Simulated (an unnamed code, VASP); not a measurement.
## Eu: VASP beside the unnamed code

File INCAR:

```
ALGO     = Normal         # electronic algorithm
EDIFF    = 1E-8           # SCF threshold, eV
ENCUT    = 520            # plane-wave cutoff, eV
GGA      = PE             # functional
ISIF     = 2              # what is computed and relaxed
ISMEAR   = -1             # smearing method
ISPIN    = 2              # spin polarisation
LASPH    = T              # aspherical terms in the spheres
LCHARG   = F              # write CHGCAR
LEFG     = T            
LMAXMIX  = 6              # l up to which the mixer works
LORBIT   = 11             # projections on sites
LREAL    = F              # projectors in reciprocal space
LWAVE    = F              # write WAVECAR
MAGMOM   = 7              # initial moments
NBANDS   = 18             # bands
NELM     = 150            # most SCF steps
PREC     = Accurate       # precision mode
SIGMA    = 0.05           # smearing width, eV
```

The input KPOINTS:

```
k-points
0
Gamma
  13 13 13
```

The input POSCAR:

```
Eu
1.0
   -2.2299900000      2.2299900000      2.2755000000
    2.2299900000     -2.2299900000      2.2755000000
    2.2299900000      2.2299900000     -2.2755000000
Eu
1
Direct
    0.0000000000      0.0000000000      0.0000000000
```

Input for the unnamed code:

```yaml
crystal:
  lattice:
    - [-2.22999, 2.22999, 2.2755]
    - [2.22999, -2.22999, 2.2755]
    - [2.22999, 2.22999, -2.2755]
  atoms:
    - { symbol: Eu, position: [0.0, 0.0, 0.0], spin: 7.0 }
magnetization:
  spin_polarized: true
kpoints:
  mp_grid: { grid: [13, 13, 13] }
scf:
  occupations: { method: fermi_dirac, width: 0.05 }
hamiltonian:
  xc: pbe
  pseudopotentials: { kind: paw }
output:
  forces: true
  stress: true
  eigenvalues: true
  efg: { contact_densities: true }
```

Change from the starting cell: x and y stretched by -2 %, z held, PAW files.

Alike in both runs: task electric field gradients; functional PBE; k mesh 13 × 13 × 13; occupations fermi-dirac, width 0.05 eV; collinear spin.

|  | VASP | unnamed code |
| --- | --- | --- |
| version | VASP 6.6.1 | unnamed code |
| potentials or method | VASP PAW PBE potentials, release 64 (Eu) | PAW with the unnamed code's default frozen-core files, scalar-relativistic |
| plane-wave cutoff (eV) | 520 | 420 |
| valence electrons in the cell | 17 | 17 |

|  | VASP | unnamed code | unnamed code less VASP |
| --- | --- | --- | --- |
| pressure (GPa) | -1.1 | -0.9 | +0.27 |
| net moment per atom (μB) | 7.32 | 7.32 | +0.007 |
| size of the moment on the site where the two differ most (μB) | 6.69 | 7.06 | +0.373 |
| size of Vzz on the site where it differs most (V/Å²) | 1.0 | 1.3 | +0.27 |

Site moments also hang on the region over which each program counts them.

Spin-orbit coupling is off throughout.
